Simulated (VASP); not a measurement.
# GaN (P6_3mc) in VASP: single point with LDA

Aim: the single point of GaN with LDA.

Everything below comes from runs of VASP 6.6.1. Logs are shortened: lines on timing, memory, paths and dates and some standing lists are left out, and cuts for length are marked.

## Step 1: The cell of the first run

It takes space group P6_3mc (No. 186, hexagonal). The conventional cell has a = 3.183 Å, b = 3.183 Å, c = 5.184 Å, α = 90.00°, β = 90.00°, γ = 120.00°. Within 2.6 Å of Ga (site symmetry 3m) lie 4 N at 1.95 Å. Within 2.6 Å of N (site symmetry 3m) lie 4 Ga at 1.95 Å.

## Step 2: Single point, LDA

Input file INCAR:

```
  ALGO = Normal
  EDIFF = 1E-6
  ENCUT = 520
  ISIF = 2
  ISMEAR = 0
  LASPH = True
  LCHARG = True
  LELF = True
  LREAL = False
  LVHAR = True
  LWAVE = False
  NBANDS = 26
  NELM = 80
  PREC = Accurate
  SIGMA = 0.01
```

Input file KPOINTS:

```
k-points
0
Gamma
  6 6 4
```

Input file POSCAR:

```
GaN
1.0
    3.1831493761      0.0000000000      0.0000000000
   -1.5915746880      2.7566882238      0.0000000000
    0.0000000000      0.0000000000      5.1836252293
Ga N
2 2
Direct
    0.3333333333      0.6666666667     -0.0008868111
    0.6666666667      0.3333333333      0.4991131889
    0.3333333333      0.6666666667      0.3758868111
    0.6666666667      0.3333333333      0.8758868111
```

Potentials or basis: VASP PAW LDA potentials, release 64 (Ga_d, N).

Launch:

```bash
cat potpaw_LDA.64/Ga_d/POTCAR potpaw_LDA.64/N/POTCAR > POTCAR
mpirun -np 1 vasp_std > vasp.out
```

OUTCAR:

```text
EDIFF = 1E-6
   ENCUT = 520
   ISIF = 2
   ISMEAR = 0
   LASPH = True
   LREAL = False
   NELM = 80
   PREC = Accurate

 ion  position               nearest neighbor table
   1  0.333  0.667  0.999-   4 1.95   4 1.95   4 1.95   3 1.95
   2  0.667  0.333  0.499-   3 1.95   3 1.95   3 1.95   4 1.95
   3  0.333  0.667  0.376-   2 1.95   2 1.95   2 1.95   1 1.95
   4  0.667  0.333  0.876-   1 1.95   1 1.95   1 1.95   2 1.95

  LATTYP: Found a hexagonal cell.
 ALAT       =     3.1831493761
 C/A-ratio  =     1.6284580511

  Lattice vectors:

 A1 = (   3.1831493761,   0.0000000000,   0.0000000000)
 A2 = (  -1.5915746880,   2.7566882238,   0.0000000000)
 A3 = (   0.0000000000,   0.0000000000,   5.1836252293)

Analysis of symmetry for initial positions (statically):
=====================================================================
 Subroutine PRICEL returns:
 Original cell was already a primitive cell.

 Routine SETGRP: Setting up the symmetry group for a
 hexagonal supercell.

 Subroutine GETGRP returns: Found 12 space group operations
 (whereof  6 operations were pure point group operations)
 out of a pool of 24 trial point group operations.

The static configuration has the point symmetry C_3v.
 The point group associated with its full space group is C_6v.

Analysis of symmetry for dynamics (positions and initial velocities):
=====================================================================
 Subroutine PRICEL returns:
 Original cell was already a primitive cell.

 Routine SETGRP: Setting up the symmetry group for a
 hexagonal supercell.

 Subroutine GETGRP returns: Found 12 space group operations
 (whereof  6 operations were pure point group operations)
 out of a pool of 24 trial point group operations.

The dynamic configuration has the point symmetry C_3v.
 The point group associated with its full space group is C_6v.

 Subroutine INISYM returns: Found 12 space group operations
 (whereof  6 operations are pure point group operations),
 and found     1 'primitive' translations

----------------------------------------------------------------------------------------

                                     Primitive cell

  volume of cell :      45.4861

  direct lattice vectors                    reciprocal lattice vectors
     3.183149376  0.000000000  0.000000000     0.314154280  0.181377058  0.000000000
    -1.591574688  2.756688224  0.000000000     0.000000000  0.362754116  0.000000000
     0.000000000  0.000000000  5.183625229     0.000000000  0.000000000  0.192915181

  length of vectors
     3.183149376  3.183149376  5.183625229     0.362754116  0.362754116  0.192915181

  position of ions in fractional coordinates (direct lattice)
     0.333333333  0.666666667  0.999113189
     0.666666667  0.333333333  0.499113189
     0.333333333  0.666666667  0.375886811
     0.666666667  0.333333333  0.875886811

  ion indices of the primitive-cell ions
   primitive index   ion index
                 1           1
                 2           2
                 3           3
                 4           4

----------------------------------------------------------------------------------------

 KPOINTS: k-points

Automatic generation of k-mesh.
 Grid dimensions read from file:
 generate k-points for:    6    6    4

 Generating k-lattice:

  Cartesian coordinates                     Fractional coordinates (reciprocal lattice)
     0.052359047  0.030229510  0.000000000     0.166666667  0.000000000  0.000000000
     0.000000000  0.060459019  0.000000000     0.000000000  0.166666667  0.000000000
     0.000000000  0.000000000  0.048228795     0.000000000  0.000000000  0.250000000

  Length of vectors
     0.060459019  0.060459019  0.048228795

  Shift w.r.t. Gamma in fractional coordinates (k-lattice)
     0.000000000  0.000000000  0.000000000

 Subroutine IBZKPT returns following result:
 ===========================================

 Found     21 irreducible k-points:

 Following reciprocal coordinates:
            Coordinates               Weight
  0.000000  0.000000  0.000000      1.000000
  0.166667  0.000000  0.000000      6.000000
  0.333333  0.000000  0.000000      6.000000
  0.500000  0.000000  0.000000      3.000000
  0.166667  0.166667  0.000000      6.000000
  0.333333  0.166667  0.000000     12.000000
[... 13 lines left out ...]
  0.333333  0.166667  0.500000     12.000000
  0.333333  0.333333  0.500000      2.000000
   k-points           NKPTS =     21   k-points in BZ     NKDIM =     21   number of bands    NBANDS=     26
   number of dos      NEDOS =    301   number of ions     NIONS =      4
   total plane-waves  NPLWV =  23040
   dimension x,y,z NGX =    24 NGY =   24 NGZ =   40
   dimension x,y,z NGXF=    48 NGYF=   48 NGZF=   80
   ions per type =               2   2
   NGX,Y,Z   is equivalent  to a cutoff of  12.53, 12.53, 12.83 a.u.
   NGXF,Y,Z  is equivalent  to a cutoff of  25.07, 25.07, 25.66 a.u.
 SYSTEM =  unknown system
   PREC   = accura    normal or accurate (medium, high low for compatibility)
   ISTART =      0    job   : 0-new  1-cont  2-samecut
   ICHARG =      2    charge: 1-file 2-atom 10-const
   ISPIN  =      1    spin polarized calculation?
   LNONCOLLINEAR =      F non collinear calculations
   LSORBIT =      F    spin-orbit coupling
   LASPH  =      T    aspherical Exc in radial PAW
   ENCUT  =  520.0 eV  38.22 Ry    6.18 a.u.   5.92  5.92  9.64*2*pi/ulx,y,z
   NELM   =     80;   NELMIN=  2; NELMDL= -5     # of ELM steps
   EDIFF  = 0.1E-05   stopping-criterion for ELM
   LREAL  =      F    real-space projection
   EDIFFG = 0.1E-04   stopping-criterion for IOM
   NSW    =      0    number of steps for IOM
   IBRION =     -1    ionic relax: 0-MD 1-quasi-New 2-CG
   NFREE  =      0    steps in history (QN), initial steepest desc. (CG)
   ISIF   =      2    stress and relaxation
   ISYM   =      2    0-nonsym 1-usesym 2-fastsym
   POTIM  = 0.5000    time-step for ionic-motion
   TEBEG  =    0.0;   TEEND  =   0.0 temperature during run
   PSTRESS=    0.0 pullay stress
   NELECT =      36.0000    total number of electrons
   NUPDOWN=      -1.0000    fix difference up-down
   EMIN   =  10.00;   EMAX   =-10.00  energy-range for DOS
   EFERMI =   0.00;   METHOD = LEGACY
   ISMEAR =     0;   SIGMA  =   0.01  broadening in eV -4-tet -1-fermi 0-gaus
   EFERMI_NEDOS =   21; number of points for ismear=-14 and -15
   IALGO  =     38    algorithm
   IMIX   =      4    mixing-type and parameters
     AMIX     =   0.40;   BMIX     =  1.00
     AMIX_MAG =   1.60;   BMIX_MAG =  1.00
  volume/ion in A,a.u.               =      11.37        76.74
  Fermi-wavevector in a.u.,A,eV,Ry     =   1.514315  2.861641 31.200201  2.293150
  Thomas-Fermi vector in A             =   2.623989
   LORBIT       =      0    0 simple, 1 ext, 2 COOP (PROOUT), +10 PAW based schemes
   GGA     = CA    functional components
   LHFCALC =     F    Hartree Fock is set to
   AEXX    =    0.0000 exact exchange contribution
   IVDW    =     0    specifies the selected vdW correction
   LEPSILON=     F    determine dielectric tensor
   LRPA    =     F    only Hartree local field effects (RPA)
 non-spin polarized calculation
 Gauss-broadening in eV      SIGMA  =   0.01
  energy-cutoff  :      520.00
  volume of cell :       45.49
 maximum number of plane-waves:      1248
 NGX is ok and might be reduce to    24
   NGX = 11   NGY = 11   NGZ = 19

 number of electron      35.9999991 magnetization

 Free energy of the ion-electron system (eV)
  ---------------------------------------------------
  ext. energy  EPLUGINS =         0.00000000
  ---------------------------------------------------
  free energy    TOTEN  =       -27.89218103 eV

  energy without entropy =      -27.89218103  energy(sigma->0) =      -27.89218103

 E-fermi :   5.2328     XC(G=0): -12.1453

 val. band max:        5.1244938779   @ k =   0.0000   0.0000   0.0000
 cond. band min:       7.0784175998   @ k =   0.0000   0.0000   0.0000
 fundamental gap:      1.9539237219
 Fermi energy:         5.2327969707

 k-point     1 :       0.0000    0.0000    0.0000
  band No.  band energies     occupation
      1     -10.7658      2.00000
      2      -9.8877      2.00000
      3      -8.4400      2.00000
      4      -8.4243      2.00000
      5      -8.4243      2.00000
      6      -8.3630      2.00000
[... 18 lines left out ...]
     25      16.6763      0.00000
     26      16.6763      0.00000

 k-point     2 :       0.1667    0.0000    0.0000
  band No.  band energies     occupation
      1     -10.5067      2.00000
      2      -9.8309      2.00000
      3      -8.4092      2.00000
      4      -8.3892      2.00000
      5      -8.3435      2.00000
      6      -8.3112      2.00000
[... 18 lines left out ...]
     25      16.3370      0.00000
     26      17.1959      0.00000

 k-point     3 :       0.3333    0.0000    0.0000
  band No.  band energies     occupation
      1     -10.0528      2.00000
      2      -9.7580      2.00000
      3      -8.3717      2.00000
      4      -8.3525      2.00000
      5      -8.2709      2.00000
      6      -8.2098      2.00000
[... 18 lines left out ...]
     25      16.5856      0.00000
     26      18.1403      0.00000

 k-point     4 :       0.5000    0.0000    0.0000
  band No.  band energies     occupation
      1      -9.8938      2.00000
      2      -9.7385      2.00000
      3      -8.3758      2.00000
      4      -8.3504      2.00000
      5      -8.2541      2.00000
      6      -8.2115      2.00000
[... 18 lines left out ...]
     25      17.3913      0.00000
     26      18.2723      0.00000
[... 409 lines left out ...]
      1      -9.8715      2.00000
      2      -9.8715      2.00000
      3      -8.3390      2.00000
      4      -8.3390      2.00000
      5      -8.3130      2.00000
      6      -8.3130      2.00000
[... 18 lines left out ...]
     25      16.7294      0.00000
     26      16.7294      0.00000

 k-point    20 :       0.3333    0.1667    0.5000
  band No.  band energies     occupation
      1      -9.7567      2.00000
      2      -9.7567      2.00000
      3      -8.3425      2.00000
      4      -8.3425      2.00000
      5      -8.2722      2.00000
      6      -8.2722      2.00000
[... 18 lines left out ...]
     25      17.4013      0.00000
     26      17.4013      0.00000

 k-point    21 :       0.3333    0.3333    0.5000
  band No.  band energies     occupation
      1      -9.7249      2.00000
      2      -9.7249      2.00000
      3      -8.3049      2.00000
      4      -8.3049      2.00000
      5      -8.2886      2.00000
      6      -8.2886      2.00000
[... 18 lines left out ...]
     25      18.9594      0.00000
     26      18.9944      0.00000

------------------------ aborting loop because EDIFF is reached ----------------------------------------

  FORCE on cell =-STRESS in cart. coord.  units (eV):
  Direction    XX          YY          ZZ          XY          YZ          ZX
  --------------------------------------------------------------------------------------
  -------------------------------------------------------------------------------------
  Total       -1.2664309     -1.2664309     -1.2081959     -0.0000000      0.0000000      0.0000000
  in kB      -44.6081086    -44.6081086    -42.5568683     -0.0000000      0.0000000      0.0000000
  external PRESSURE =     -43.9243618 kB  Pullay stress =       0.0000000 kB

 VOLUME and BASIS-vectors are now :
 -----------------------------------------------------------------------------
  energy-cutoff  :      520.00
  volume of cell :       45.49
      direct lattice vectors                 reciprocal lattice vectors
     3.183149376  0.000000000  0.000000000     0.314154280  0.181377058  0.000000000
    -1.591574688  2.756688224  0.000000000     0.000000000  0.362754116  0.000000000
     0.000000000  0.000000000  5.183625229     0.000000000  0.000000000  0.192915181

 POSITION                                       TOTAL-FORCE (eV/Angst)
 -----------------------------------------------------------------------------------
     -0.00000      1.83779      5.17903        -0.000000      0.000000      0.006844
      1.59157      0.91890      2.58722        -0.000000      0.000000      0.006844
     -0.00000      1.83779      1.94846        -0.000000      0.000000     -0.006844
      1.59157      0.91890      4.54027         0.000000     -0.000000     -0.006844
 -----------------------------------------------------------------------------------
    total drift:                               -0.000001     -0.000001     -0.000427

  FREE ENERGIE OF THE ION-ELECTRON SYSTEM (eV)
  ---------------------------------------------------
  free  energy   TOTEN  =       -27.8921810269 eV

  energy  without entropy=      -27.8921810269  energy(sigma->0) =      -27.89218103
```

Wall time 54 s (1 thread of AMD EPYC 7R13, shared host); peak memory 0.12 GiB.

Results:

* Free energy: -27.8922 eV
* Pressure: -4.4 GPa
* Largest force: 0.007 eV/Å
* Band gap on the k mesh: 1.95 eV, direct

Forces on the atoms (eV/Å):
```
Ga   0.000  0.000  0.007
Ga   0.000  0.000  0.007
N    0.000  0.000 -0.007
N    0.000  0.000 -0.007
```

Levels at points of the mesh, in eV from the valence-band top:
| k point | band 14 | band 15 | band 16 | band 17 | band 18 | band 19 | band 20 | band 21 | band 22 | band 23 |
| --- | --- | --- | --- | --- | --- | --- | --- | --- | --- | --- |
| (0.00, 0.00, 0.00) | -1.05 | -1.05 | -0.04 | 0.00 | 0.00 | 1.95 | 4.18 | 9.06 | 9.72 | 9.72 |
| (0.50, 0.00, 0.00) | -5.36 | -4.27 | -2.79 | -2.25 | -1.02 | 4.91 | 5.50 | 5.92 | 8.49 | 10.22 |
| (0.00, 0.00, 0.50) | -3.86 | -0.54 | -0.54 | -0.54 | -0.54 | 4.22 | 4.22 | 8.32 | 8.32 | 10.25 |
| (0.50, 0.00, 0.50) | -6.70 | -1.98 | -1.98 | -1.92 | -1.92 | 4.30 | 4.30 | 7.63 | 7.63 | 9.83 |

A hybrid or GW would open this gap; LDA tends to underestimate it.
